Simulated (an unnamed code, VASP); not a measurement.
**Two plane-wave programs on PbS5**

The input INCAR:

```
ALGO = Normal
EDIFF = 1E-6
EDIFFG = -0.04
ENCUT = 600
GGA = PE
IBRION = 2
ISIF = 3
ISMEAR = 0
LASPH = True
LCHARG = False
LREAL = False
LWAVE = False
NELM = 80
NSW = 90
PREC = Accurate
SIGMA = 0.1
```

KPOINTS

```
k-points
0
Gamma
  4 4 4
```

Contents of POSCAR:

```
PbS5
1.0
    0.0000000000      5.4391996700      5.4391996700
    5.4391996700      0.0000000000      5.4391996700
    5.4391996700      5.4391996700      0.0000000000
Pb S
1 5
Direct
    0.5000000000      0.5000000000      0.5000000000
    0.3866994700      0.3866994700      0.3866994700
    0.3866994700      0.3866994700      0.8399016000
    0.3866994700      0.8399016000      0.3866994700
    0.8399016000      0.3866994700      0.3866994700
    0.7500000000      0.7500000000      0.7500000000
```

Input for the unnamed code:

```yaml
crystal:
  lattice:
    - [0.0, 5.43919967, 5.43919967]
    - [5.43919967, 0.0, 5.43919967]
    - [5.43919967, 5.43919967, 0.0]
  atoms:
    - { symbol: Pb, position: [0.5, 0.5, 0.5] }
    - { symbol: S, position: [0.38669947, 0.38669947, 0.38669947] }
    - { symbol: S, position: [0.38669947, 0.38669947, 0.8399016] }
    - { symbol: S, position: [0.38669947, 0.8399016, 0.38669947] }
    - { symbol: S, position: [0.8399016, 0.38669947, 0.38669947] }
    - { symbol: S, position: [0.75, 0.75, 0.75] }
basis:
  ecutwfc: 420
kpoints:
  mp_grid: { grid: [4, 4, 4] }
hamiltonian:
  xc: pbe
scf:
  occupations: { method: gaussian, width: 0.1 }
  lower_state_search: "off"
output:
  forces: true
  stress: true
  eigenvalues: true
relax:
  adjacent_minimum: "off"
  f_tol: 0.04
  max_steps: 70
  cell: { stress_tol: 0.4 }
```

Alike in both runs: task relaxation of cell and atoms; functional PBE; k mesh 4 × 4 × 4; occupations gaussian, width 0.1 eV; no spin polarisation.

```csv
,VASP,unnamed code
version,VASP 6.6.1,unnamed code
potentials or method,"VASP PAW PBE potentials, release 64 (Pb_d, S)","scalar-relativistic, plane waves, PAW"
plane-wave cutoff (eV),600,420
valence electrons in the cell,44,44
```

```csv
,VASP,unnamed code,unnamed code less VASP
"gap on the k mesh at the Fermi level, each at its own relaxed structure (eV)",none,none,-
relaxed volume (Å³/atom),37.50,37.37,-0.133
relaxed length of the cell vector where the two differ most in proportion (Å),6.827,6.819,-0.0081
```

A gap of «none» marks a metal or a gap that the smearing closes.

Spin-orbit coupling is off throughout. Noted on VASP's run: the volume moved by over 15 %.

Time and hardware:

- unnamed code: 57 s of wall time on 1 thread of an AMD EPYC 7B13 (Zen 3), started by `dft run input.yaml --threads 1 --pin off --max-ram 2560MiB --backend cpu --events-out ev --progress --plain --runs-dir out`.

Each run was timed once on a host shared with other jobs, which can slow it. The unnamed code's time covers its whole relaxation, of 10 steps. The unnamed code was a development build. These times show the scale of the cost.
